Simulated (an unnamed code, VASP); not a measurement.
Two plane-wave programs on ZrO

Contents of INCAR:

```
SYSTEM = ZrO
ALGO = Normal ; EDIFF = 1E-7
EDIFFG = -0.05 ; ENCUT = 600
GGA = PE ; GGA_COMPAT = .FALSE.
IBRION = 2 ; ISIF = 3
ISMEAR = 0 ; IVDW = 12
LASPH = .TRUE. ; LCHARG = .FALSE.
LREAL = .FALSE. ; LWAVE = .FALSE.
NELM = 120 ; NELMIN = 4
NSW = 80 ; PREC = Accurate
SIGMA = 0.1
```

Contents of KPOINTS:

```
k-points
0
G
  6 6 2
  0 0 0
```

POSCAR

```
ZrO
1.0
    3.0147621473     -3.0147537687      0.0000000000
    3.0147621473      3.0147537687      0.0000000000
    0.0000000000      0.0000000000     10.5784300591
Zr O
4 4
Direct
   -0.0001094671      0.0001094671      0.0002320639
    0.0001094671     -0.0001094671      0.5002320639
    0.5001267597      0.4998732403      0.2567722137
    0.4998732403      0.5001267597      0.7567722137
    1.0001760411      0.4998149234      0.3784978611
   -0.0001760411      0.5001850766      0.8784978611
    0.5001850766     -0.0001760411      0.3784978611
    0.4998149234      1.0001760411      0.8784978611
```

Input for the unnamed code:

```yaml
crystal:
  lattice:
    - [3.0147621473, -3.0147537687, 0.0]
    - [3.0147621473, 3.0147537687, 0.0]
    - [0.0, 0.0, 10.5784300591]
  atoms:
    - { symbol: Zr, position: [-0.0001094671, 0.0001094671, 0.0002320639] }
    - { symbol: Zr, position: [0.0001094671, -0.0001094671, 0.5002320639] }
    - { symbol: Zr, position: [0.5001267597, 0.4998732403, 0.2567722137] }
    - { symbol: Zr, position: [0.4998732403, 0.5001267597, 0.7567722137] }
    - { symbol: O, position: [1.0001760411, 0.4998149234, 0.3784978611] }
    - { symbol: O, position: [-0.0001760411, 0.5001850766, 0.8784978611] }
    - { symbol: O, position: [0.5001850766, -0.0001760411, 0.3784978611] }
    - { symbol: O, position: [0.4998149234, 1.0001760411, 0.8784978611] }
basis:
  ecutwfc: 420
kpoints:
  mp_grid: { grid: [6, 6, 2] }
hamiltonian:
  xc: pbe
  dispersion: d3bj
scf:
  occupations: { method: gaussian, width: 0.1 }
output:
  forces: true
  stress: true
  eigenvalues: true
relax:
  adjacent_minimum: "off"
  f_tol: 0.05
  max_steps: 60
  cell: { stress_tol: 0.5 }
```

Alike in both runs: task relaxation of cell and atoms; functional PBE; dispersion D3(BJ); k mesh 6 × 6 × 2; occupations gaussian, width 0.1 eV; no spin polarisation.

|  | VASP | unnamed code |
| --- | --- | --- |
| version | VASP 6.6.1 | unnamed code |
| potentials or method | VASP PAW PBE potentials, release 64 (Zr_sv, O), cutoff 600 eV | scalar-relativistic, plane waves, PAW |
| valence electrons in the cell | 72 | 72 |

|  | VASP | unnamed code | unnamed code less VASP |
| --- | --- | --- | --- |
| gap on the k mesh at the Fermi level, each at its own relaxed structure (eV) | none | none | - |
| relaxed volume (Å³/atom) | 15.70 | 15.68 | -0.025 |
| relaxed length of the cell vector where the two differ most in proportion (Å) | 9.683 | 9.671 | -0.0124 |

A gap of «none» marks a metal or a gap that the smearing closes. The unnamed code's warnings: near symmetry operation missed by atoms.

Noted on VASP's run: the volume moved by over 15 %.

How long it took:

- unnamed code: 83 s of wall time on 2 threads of an Arm Neoverse V2, started by `dft run input.yaml --threads 2 --pin off --max-ram 5120MiB --backend cpu --events-out ev --progress --plain --runs-dir out`.

Each run was timed once on a shared host, so it is rough. The unnamed code's time covers its whole relaxation, of 10 steps. The unnamed code was a development build. These times show the scale of the cost.
